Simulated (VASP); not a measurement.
# Pd2S (P6/mmm) in VASP: a series of runs

Runs on Pd2S. Level: PBE. Tasks: single point.

Everything below comes from runs of VASP 6.6.1. Logs are shortened: lines on timing, memory, paths and dates and some standing lists are left out, and cuts for length are marked.

### 1 The cell of the first run

The structure is hexagonal, space group P6/mmm (No. 191). The conventional cell has a = 4.444 Å, b = 4.444 Å, c = 2.839 Å, α = 90.00°, β = 90.00°, γ = 120.00°. Pd (site symmetry -6m2) has 5 Pd at 2.57 to 2.84 Å and 6 S at 2.93 Å within 3.4 Å. S (site symmetry 6/mmm) has 2 S at 2.84 Å and 12 Pd at 2.93 Å within 3.7 Å.

### 2 Single point, PBE

Contents of INCAR:

```
  PREC = Accurate
  ENCUT = 500
  EDIFF = 1E-6
  ISMEAR = 0
  SIGMA = 0.1
  LREAL = F
  LASPH = T
  NELM = 120
  ALGO = Normal
  ISIF = 2
  LWAVE = F
  LCHARG = T
  GGA = PE
  LELF = T
  LVHAR = T
  NBANDS = 20
  GGA_COMPAT = F
```

Contents of KPOINTS:

```
regular mesh
0
Gamma
  6 6 6
```

Contents of POSCAR:

```
Pd2S
1.0
    4.4440067072      0.0000000000      0.0000000000
   -2.2220033536      3.8486227030      0.0000000000
    0.0000000000      0.0000000000      2.8393645175
Pd S
2 1
Direct
    0.3333333333      0.6666666667      0.5000000000
    0.6666666667      0.3333333333      0.5000000000
    0.0000000000      0.0000000000      0.0000000000
```

Potentials or basis: VASP PAW PBE potentials, release 64 (Pd, S).

Run with:

```sh
cat potpaw_PBE.64/Pd/POTCAR potpaw_PBE.64/S/POTCAR > POTCAR
mpirun -np 1 vasp_std > vasp.out
```

OUTCAR:

```text
PREC = Accurate
   ENCUT = 500
   EDIFF = 1E-6
   ISMEAR = 0
   LREAL = F
   LASPH = T
   NELM = 120
   ISIF = 2
   GGA = PE

 ion  position               nearest neighbor table
   1  0.333  0.667  0.500-   2 2.57   2 2.57   2 2.57   3 2.93   3 2.93   3 2.93   3 2.93   3 2.93
                             3 2.93
   2  0.667  0.333  0.500-   1 2.57   1 2.57   1 2.57   3 2.93   3 2.93   3 2.93   3 2.93   3 2.93
                             3 2.93
   3  0.000  0.000  0.000-   1 2.93   2 2.93   1 2.93   2 2.93   1 2.93   1 2.93   2 2.93   2 2.93
                             2 2.93   2 2.93   1 2.93   1 2.93

  LATTYP: Found a hexagonal cell.
 ALAT       =     4.4440067072
 C/A-ratio  =     0.6389199442

  Lattice vectors:

 A1 = (   4.4440067072,   0.0000000000,   0.0000000000)
 A2 = (  -2.2220033536,   3.8486227030,   0.0000000000)
 A3 = (   0.0000000000,   0.0000000000,   2.8393645175)

Analysis of symmetry for initial positions (statically):
=====================================================================
 Subroutine PRICEL returns:
 Original cell was already a primitive cell.

 Routine SETGRP: Setting up the symmetry group for a
 hexagonal supercell.

 Subroutine GETGRP returns: Found 24 space group operations
 (whereof 24 operations were pure point group operations)
 out of a pool of 24 trial point group operations.

The static configuration has the point symmetry D_6h.

Analysis of symmetry for dynamics (positions and initial velocities):
=====================================================================
 Subroutine PRICEL returns:
 Original cell was already a primitive cell.

 Routine SETGRP: Setting up the symmetry group for a
 hexagonal supercell.

 Subroutine GETGRP returns: Found 24 space group operations
 (whereof 24 operations were pure point group operations)
 out of a pool of 24 trial point group operations.

The dynamic configuration has the point symmetry D_6h.

 Subroutine INISYM returns: Found 24 space group operations
 (whereof 24 operations are pure point group operations),
 and found     1 'primitive' translations

----------------------------------------------------------------------------------------

                                     Primitive cell

  volume of cell :      48.5625

  direct lattice vectors                    reciprocal lattice vectors
     4.444006707  0.000000000  0.000000000     0.225022163  0.129916606  0.000000000
    -2.222003354  3.848622703  0.000000000     0.000000000  0.259833212  0.000000000
[... 82 lines left out ...]
   LNONCOLLINEAR =      F non collinear calculations
   LSORBIT =      F    spin-orbit coupling
   LASPH  =      T    aspherical Exc in radial PAW
   ENCUT  =  500.0 eV  36.75 Ry    6.06 a.u.   8.10  8.10  5.18*2*pi/ulx,y,z
   NELM   =    120;   NELMIN=  2; NELMDL= -5     # of ELM steps
   EDIFF  = 0.1E-05   stopping-criterion for ELM
   LREAL  =      F    real-space projection
   EDIFFG = 0.1E-04   stopping-criterion for IOM
   NSW    =      0    number of steps for IOM
   IBRION =     -1    ionic relax: 0-MD 1-quasi-New 2-CG
   NFREE  =      0    steps in history (QN), initial steepest desc. (CG)
   ISIF   =      2    stress and relaxation
   ISYM   =      2    0-nonsym 1-usesym 2-fastsym
   POTIM  = 0.5000    time-step for ionic-motion
   TEBEG  =    0.0;   TEEND  =   0.0 temperature during run
   PSTRESS=    0.0 pullay stress
   NELECT =      26.0000    total number of electrons
   NUPDOWN=      -1.0000    fix difference up-down
   EMIN   =  10.00;   EMAX   =-10.00  energy-range for DOS
   EFERMI =   0.00;   METHOD = LEGACY
   ISMEAR =     0;   SIGMA  =   0.10  broadening in eV -4-tet -1-fermi 0-gaus
   EFERMI_NEDOS =   21; number of points for ismear=-14 and -15
   IALGO  =     38    algorithm
   IMIX   =      4    mixing-type and parameters
     AMIX     =   0.40;   BMIX     =  1.00
     AMIX_MAG =   1.60;   BMIX_MAG =  1.00
  volume/ion in A,a.u.               =      16.19       109.24
  Fermi-wavevector in a.u.,A,eV,Ry     =   1.329328  2.512066 24.043038  1.767113
  Thomas-Fermi vector in A             =   2.458499
   LORBIT       =      0    0 simple, 1 ext, 2 COOP (PROOUT), +10 PAW based schemes
   GGA     = PE    functional components
   LHFCALC =     F    Hartree Fock is set to
   AEXX    =    0.0000 exact exchange contribution
   IVDW    =     0    specifies the selected vdW correction
   LEPSILON=     F    determine dielectric tensor
   LRPA    =     F    only Hartree local field effects (RPA)
 non-spin polarized calculation
 Gauss-broadening in eV      SIGMA  =   0.10
  energy-cutoff  :      500.00
  volume of cell :       48.56
 maximum number of plane-waves:      1254
   NGX = 17   NGY = 17   NGZ = 11

 number of electron      26.0000001 magnetization

 Free energy of the ion-electron system (eV)
  ---------------------------------------------------
  ext. energy  EPLUGINS =         0.00000000
  ---------------------------------------------------
  free energy    TOTEN  =       -13.14536581 eV

  energy without entropy =      -13.12574038  energy(sigma->0) =      -13.13555310

 E-fermi :   8.1448     XC(G=0): -12.0549

 val. band max:        8.1354056603   @ k =   0.5000   0.0000   0.5000
 cond. band min:       8.1467166595   @ k =   0.3333   0.1667   0.3333
 fundamental gap:      0.0113109991
 Fermi energy:         8.1447920045

 k-point     1 :       0.0000    0.0000    0.0000
  band No.  band energies     occupation
      1      -5.8217      2.00000
      2       3.1365      2.00000
      3       3.1365      2.00000
      4       4.1062      2.00000
      5       5.3783      2.00000
      6       5.3783      2.00000
[... 541 lines left out ...]
     19      15.1902      0.00000
     20      20.2190      0.00000

 [... further k-points ...]
[... 5 lines left out ...]
  --------------------------------------------------------------------------------------
  -------------------------------------------------------------------------------------
  Total       -0.1161268     -0.1161268     -0.1128204      0.0000000      0.0000000      0.0000000
  in kB       -3.8312635     -3.8312635     -3.7221783      0.0000000      0.0000000      0.0000000
  external PRESSURE =      -3.7949018 kB  Pullay stress =       0.0000000 kB

 VOLUME and BASIS-vectors are now :
 -----------------------------------------------------------------------------
  energy-cutoff  :      500.00
  volume of cell :       48.56
      direct lattice vectors                 reciprocal lattice vectors
     4.444006707  0.000000000  0.000000000     0.225022163  0.129916606  0.000000000
    -2.222003354  3.848622703  0.000000000     0.000000000  0.259833212  0.000000000
     0.000000000  0.000000000  2.839364517     0.000000000  0.000000000  0.352191483

 POSITION                                       TOTAL-FORCE (eV/Angst)
 -----------------------------------------------------------------------------------
     -0.00000      2.56575      1.41968         0.000000      0.000000     -0.000000
      2.22200      1.28287      1.41968        -0.000000     -0.000000      0.000000
      0.00000      0.00000      0.00000         0.000000      0.000000      0.000000
 -----------------------------------------------------------------------------------
    total drift:                               -0.000000      0.000000      0.000000

  FREE ENERGIE OF THE ION-ELECTRON SYSTEM (eV)
  ---------------------------------------------------
  free  energy   TOTEN  =       -13.1453658128 eV

  energy  without entropy=      -13.1257403778  energy(sigma->0) =      -13.13555310
```

OSZICAR:

```text
N       E                     dE             d eps       ncg     rms          rms(c)
DAV:   1     0.140264781639E+03    0.14026E+03   -0.12697E+04  1120   0.118E+03
DAV:   2    -0.843222075101E+01   -0.14870E+03   -0.14239E+03  1236   0.260E+02
DAV:   3    -0.133309753691E+02   -0.48988E+01   -0.48305E+01  1252   0.458E+01
DAV:   4    -0.133737902968E+02   -0.42815E-01   -0.42784E-01  1284   0.477E+00
DAV:   5    -0.133744080196E+02   -0.61772E-03   -0.61770E-03  1252   0.598E-01    0.132E+01
DAV:   6    -0.132366789982E+02    0.13773E+00   -0.13771E+00  1272   0.896E+00    0.793E+00
DAV:   7    -0.132131837051E+02    0.23495E-01   -0.14770E+00  1256   0.611E+00    0.501E+00
DAV:   8    -0.131490399436E+02    0.64144E-01   -0.16927E-01  1240   0.334E+00    0.116E+00
DAV:   9    -0.131457179032E+02    0.33220E-02   -0.20989E-02  1232   0.844E-01    0.222E-01
DAV:  10    -0.131453817706E+02    0.33613E-03   -0.42457E-03  1252   0.502E-01    0.729E-02
DAV:  11    -0.131453676960E+02    0.14075E-04   -0.95000E-05  1276   0.764E-02    0.374E-02
DAV:  12    -0.131453652785E+02    0.24174E-05   -0.18895E-05  1240   0.288E-02    0.926E-03
DAV:  13    -0.131453658128E+02   -0.53427E-06   -0.14386E-06   908   0.732E-03
   1 F= -.13145366E+02 E0= -.13135553E+02  d E =-.196254E-01
```

It took 18 s on 1 thread of Intel Xeon 8481C, shared host; peak memory 0.17 GiB.

What came out:

```
Free energy            : -13.1454 eV
Pressure               : -0.4 GPa
Band gap on the k mesh : zero (bands 13 and 14 overlap by 1.11 eV)
```

Caveat: the k points lie up to 0.37 Å⁻¹ apart, too coarse for converged energies and pressures of a metal.

### 3 Single point, PBE

This run uses another cell than the first one, of 15.29 Å³/atom.

Contents of INCAR:

```
  PREC = Accurate
  ENCUT = 500
  EDIFF = 1E-6
  ISMEAR = 0
  SIGMA = 0.1
  LREAL = False
  LASPH = True
  NELM = 120
  ALGO = Normal
  ISIF = 2
  LWAVE = False
  LCHARG = True
  GGA = PE
  LELF = True
  LVHAR = True
  NBANDS = 20
  GGA_COMPAT = False
```

Contents of KPOINTS:

```
Automatic mesh
0
Gamma
  6 6 6
```

Contents of POSCAR:

```
Pd2S
1.0
    4.2225027123      0.0000000000      0.0000000000
   -2.1112513562      3.6567946164      0.0000000000
    0.0000000000      0.0000000000      2.9699572437
Pd S
2 1
Direct
    0.3333333333      0.6666666667      0.5000000000
    0.6666666667      0.3333333333      0.5000000000
    0.0000000000      0.0000000000      0.0000000000
```

Potentials or basis: VASP PAW PBE potentials, release 64 (Pd, S).

Run with:

```sh
cat potpaw_PBE.64/Pd/POTCAR potpaw_PBE.64/S/POTCAR > POTCAR
mpirun -np 1 vasp_std > vasp.out
```

OUTCAR:

```text
PREC = Accurate
   ENCUT = 500
   EDIFF = 1E-6
   ISMEAR = 0
   LREAL = False
   LASPH = True
   NELM = 120
   ISIF = 2
   GGA = PE

 ion  position               nearest neighbor table
   1  0.333  0.667  0.500-   2 2.44   2 2.44   2 2.44   3 2.85   3 2.85   3 2.85   3 2.85   3 2.85
                             3 2.85
   2  0.667  0.333  0.500-   1 2.44   1 2.44   1 2.44   3 2.85   3 2.85   3 2.85   3 2.85   3 2.85
                             3 2.85
   3  0.000  0.000  0.000-   1 2.85   2 2.85   1 2.85   2 2.85   2 2.85   2 2.85   1 2.85   1 2.85
                             2 2.85   2 2.85   1 2.85   1 2.85

  LATTYP: Found a hexagonal cell.
 ALAT       =     4.2225027123
 C/A-ratio  =     0.7033642003

  Lattice vectors:

 A1 = (   4.2225027123,   0.0000000000,   0.0000000000)
 A2 = (  -2.1112513562,   3.6567946164,   0.0000000000)
 A3 = (   0.0000000000,   0.0000000000,   2.9699572437)

Analysis of symmetry for initial positions (statically):
=====================================================================
 Subroutine PRICEL returns:
 Original cell was already a primitive cell.

[... 165 lines left out ...]
  ---------------------------------------------------
  ext. energy  EPLUGINS =         0.00000000
  ---------------------------------------------------
  free energy    TOTEN  =       -12.89435655 eV

  energy without entropy =      -12.86801894  energy(sigma->0) =      -12.88118774

 E-fermi :   9.1545     XC(G=0): -12.3583

 val. band max:        9.1484596926   @ k =   0.0000   0.0000   0.0000
 cond. band min:       9.1591656215   @ k =   0.1667   0.0000   0.1667
 fundamental gap:      0.0107059289
 Fermi energy:         9.1544995650

 k-point     1 :       0.0000    0.0000    0.0000
  band No.  band energies     occupation
      1      -5.1234      2.00000
      2       3.8063      2.00000
      3       3.8063      2.00000
      4       4.7129      2.00000
      5       5.9152      2.00000
      6       5.9152      2.00000
[... 541 lines left out ...]
     19      16.2768      0.00000
     20      21.2566      0.00000

 [... further k-points ...]
[... 5 lines left out ...]
  --------------------------------------------------------------------------------------
  -------------------------------------------------------------------------------------
  Total        4.9349160      4.9349160      0.0819073     -0.0000000      0.0000000      0.0000000
  in kB      172.4128543    172.4128543      2.8616247     -0.0000000      0.0000000      0.0000000
  external PRESSURE =     115.8957778 kB  Pullay stress =       0.0000000 kB

 VOLUME and BASIS-vectors are now :
 -----------------------------------------------------------------------------
  energy-cutoff  :      500.00
  volume of cell :       45.86
      direct lattice vectors                 reciprocal lattice vectors
     4.222502712  0.000000000  0.000000000     0.236826372  0.136731770  0.000000000
    -2.111251356  3.656794616  0.000000000     0.000000000  0.273463540  0.000000000
     0.000000000  0.000000000  2.969957244     0.000000000  0.000000000  0.336705184

 POSITION                                       TOTAL-FORCE (eV/Angst)
 -----------------------------------------------------------------------------------
     -0.00000      2.43786      1.48498        -0.000000      0.000000      0.000000
      2.11125      1.21893      1.48498         0.000000     -0.000000      0.000000
      0.00000      0.00000      0.00000         0.000000      0.000000      0.000000
 -----------------------------------------------------------------------------------
    total drift:                               -0.000000      0.000000      0.000000

  FREE ENERGIE OF THE ION-ELECTRON SYSTEM (eV)
  ---------------------------------------------------
  free  energy   TOTEN  =       -12.8943565493 eV

  energy  without entropy=      -12.8680189362  energy(sigma->0) =      -12.88118774
```

Run time: 14 s. Hardware: 1 thread of Intel Xeon 8481C, shared host; peak memory 0.17 GiB.

Results:

| Item | Value |
| --- | --- |
| Free energy | -12.8944 eV |
| Pressure | 11.6 GPa |
| Band gap on the k mesh | zero (bands 13 and 14 overlap by 1.35 eV) |

Caveat: the stress differs along the axes, from 0 to 17 GPa.

### 4 Single point, PBE, collinear spin

This run uses another cell than the first one, of 15.29 Å³/atom.

Contents of INCAR:

```
SYSTEM = Pd2S
PREC = Accurate
ENCUT = 500
EDIFF = 1E-6
ISMEAR = 0
SIGMA = 0.1
LREAL = .False.
LASPH = .True.
NELM = 200
ALGO = Normal
ISIF = 2
LWAVE = .False.
LCHARG = .False.
ISPIN = 2
MAGMOM = 1 1 0
LORBIT = 11
LMAXMIX = 4
GGA = PE
NBANDS = 24
GGA_COMPAT = .False.
```

Contents of KPOINTS:

```
regular mesh
0
Gamma
  6 6 6
  0 0 0
```

POSCAR is that of step 3.

Potentials or basis: VASP PAW PBE potentials, release 64 (Pd, S).

Run with:

```sh
cat potpaw_PBE.64/Pd/POTCAR potpaw_PBE.64/S/POTCAR > POTCAR
mpirun -np 1 vasp_std > vasp.out
```

OUTCAR:

```text
SYSTEM = Pd2S
   PREC = Accurate
   ENCUT = 500
   EDIFF = 1E-6
   ISMEAR = 0
   LREAL = .False.
   LASPH = .True.
   NELM = 200
   ISIF = 2
   ISPIN = 2
   LORBIT = 11
   GGA = PE

 ion  position               nearest neighbor table
   1  0.333  0.667  0.500-   2 2.44   2 2.44   2 2.44   3 2.85   3 2.85   3 2.85   3 2.85   3 2.85
                             3 2.85
   2  0.667  0.333  0.500-   1 2.44   1 2.44   1 2.44   3 2.85   3 2.85   3 2.85   3 2.85   3 2.85
                             3 2.85
   3  0.000  0.000  0.000-   1 2.85   2 2.85   1 2.85   2 2.85   2 2.85   2 2.85   1 2.85   1 2.85
                             2 2.85   2 2.85   1 2.85   1 2.85

  LATTYP: Found a hexagonal cell.
 ALAT       =     4.2225027123
 C/A-ratio  =     0.7033642003

  Lattice vectors:

 A1 = (   4.2225027123,   0.0000000000,   0.0000000000)
 A2 = (  -2.1112513562,   3.6567946164,   0.0000000000)
 A3 = (   0.0000000000,   0.0000000000,   2.9699572437)

Analysis of symmetry for initial positions (statically):
=====================================================================
[... 854 lines left out ...]
      3       3.8394      1.00000
      4       4.7648      1.00000
      5       5.9747      1.00000
      6       5.9747      1.00000
[... 637 lines left out ...]
     23      24.8064      0.00000
     24      26.1906      0.00000

 [... further k-points ...]
[... 5 lines left out ...]
  --------------------------------------------------------------------------------------
  -------------------------------------------------------------------------------------
  Total        4.9344776      4.9344776      0.1237950     -0.0000000      0.0000000      0.0000000
  in kB      172.3975404    172.3975404      4.3250667     -0.0000000      0.0000000      0.0000000
  external PRESSURE =     116.3733825 kB  Pullay stress =       0.0000000 kB

 VOLUME and BASIS-vectors are now :
 -----------------------------------------------------------------------------
  energy-cutoff  :      500.00
  volume of cell :       45.86
      direct lattice vectors                 reciprocal lattice vectors
     4.222502712  0.000000000  0.000000000     0.236826372  0.136731770  0.000000000
    -2.111251356  3.656794616  0.000000000     0.000000000  0.273463540  0.000000000
     0.000000000  0.000000000  2.969957244     0.000000000  0.000000000  0.336705184

 POSITION                                       TOTAL-FORCE (eV/Angst)
 -----------------------------------------------------------------------------------
     -0.00000      2.43786      1.48498         0.000000     -0.000000      0.000000
      2.11125      1.21893      1.48498        -0.000000      0.000000      0.000000
      0.00000      0.00000      0.00000        -0.000000      0.000000      0.000000
 -----------------------------------------------------------------------------------
    total drift:                               -0.000000      0.000000      0.000000

  FREE ENERGIE OF THE ION-ELECTRON SYSTEM (eV)
  ---------------------------------------------------
  free  energy   TOTEN  =       -12.8947797092 eV

  energy  without entropy=      -12.8720632274  energy(sigma->0) =      -12.88342147

 total charge

# of ion       s       p       d       tot
------------------------------------------
    1        0.443   0.427   8.607   9.476
    2        0.443   0.427   8.607   9.476
    3        1.417   2.090   0.000   3.507
--------------------------------------------------
tot          2.302   2.943  17.214  22.459

 magnetization (x)

# of ion       s       p       d       tot
------------------------------------------
    1       -0.001  -0.000   0.155   0.153
    2       -0.001  -0.000   0.155   0.153
    3        0.000   0.020   0.000   0.020
--------------------------------------------------
tot         -0.003   0.019   0.311   0.327
```

Run time: 40 s. Hardware: 1 thread of Intel Xeon 8481C, shared host; peak memory 0.2 GiB.

Results:

| Item | Value |
| --- | --- |
| Free energy | -12.8948 eV |
| Pressure | 11.6 GPa |
| Net moment | 0.34 μB per cell |
| Site moments | Pd +0.15; S +0.02 μB |
| Valence electrons inside the program's atomic spheres | Pd 9.48; S 3.51 |

Stress tensor (GPa, compression positive):
```
17.24  0.00  0.00
 0.00 17.24  0.00
 0.00  0.00  0.43
```

Caveat: the stress differs along the axes, from 0 to 17 GPa; a moment this small can come from the mesh or the smearing.

### 5 The runs side by side

| spin | cell | gap on the mesh (eV) | pressure (GPa) |
| --- | --- | --- | --- |
| off | a = 4.444, b = 4.444, c = 2.839 Å, angles 90.0, 90.0, 120.0°, 3 atoms | none | -0.4 |
| off | a = 4.223, b = 4.223, c = 2.970 Å, angles 90.0, 90.0, 120.0°, 3 atoms | none | 11.6 |
| collinear | a = 4.223, b = 4.223, c = 2.970 Å, angles 90.0, 90.0, 120.0°, 3 atoms | none | 11.6 |

Alike in all rows: task single point; level PBE; potentials or basis VASP PAW PBE potentials, release 64 (Pd, S); k mesh 6 × 6 × 6; cutoff (eV) 500; smearing gaussian 0.1 eV.

Caveats: some runs use coarse meshes; the stress differs along the axes, from 0 to 17 GPa (at least some runs); a moment this small can come from the mesh or the smearing (at least some runs).

Absolute energies hang on the potentials; compare differences alone.
